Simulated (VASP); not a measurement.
Write the native input for VASP 6.6.1 that does the following.

```yaml
Task: single point
Functional: PBE
Potentials_or_basis: VASP PAW PBE potentials, release 64 (Ba_sv, Y_sv)
Cutoff: 520 eV
k_mesh: 4 × 4 × 4
Occupations: gaussian, width 0.1 eV
Spin: no spin polarisation
Dipole_correction: no
Further_INCAR_settings: ALGO = Normal; EDIFF = 1e-06; NBANDS = 29
```

The structure of BaY lies in POSCAR:

```
BaY
1.0
    1.8878411736     -7.4892465924      0.0000000000
    1.8878411736      7.4892465924      0.0000000000
    0.0000000000      0.0000000000      6.1187452427
Ba Y
2 2
Direct
    0.8276109374      0.1723890626      0.7500000000
    0.1723890626      0.8276109374      0.2500000000
    0.5563395626      0.4436604374      0.7500000000
    0.4436604374      0.5563395626      0.2500000000
```

One way to write it, as run:

INCAR

```
  PREC = Accurate
  ENCUT = 520
  EDIFF = 1E-6
  ISMEAR = 0
  SIGMA = 0.1
  LREAL = False
  LASPH = True
  NELM = 80
  ALGO = Normal
  ISIF = 2
  LWAVE = False
  LCHARG = False
  GGA = PE
  NBANDS = 29
```

KPOINTS

```
Automatic mesh
0
Gamma
  4 4 4
```

Potentials or basis: VASP PAW PBE potentials, release 64 (Ba_sv, Y_sv).

Command:

```bash
$ cat potpaw_PBE.64/Ba_sv/POTCAR potpaw_PBE.64/Y_sv/POTCAR > POTCAR
$ mpirun -np 1 vasp_std > vasp.out
```

Results of the run:

```
Pressure               : 0.1 GPa
Largest force          : 0.008 eV/Å
Band gap on the k mesh : zero (bands 21 and 22 overlap by 0.66 eV)
```

Caveat: the k points lie up to 0.43 Å⁻¹ apart, too coarse for converged energies and pressures of a metal; spin-orbit coupling is left out, which moves the levels of the heavy elements.

It took 80 s on 1 thread of Intel(R) Xeon(R) 6975P-C (Granite Rapids), on a shared host, peak memory 0.44 GiB.
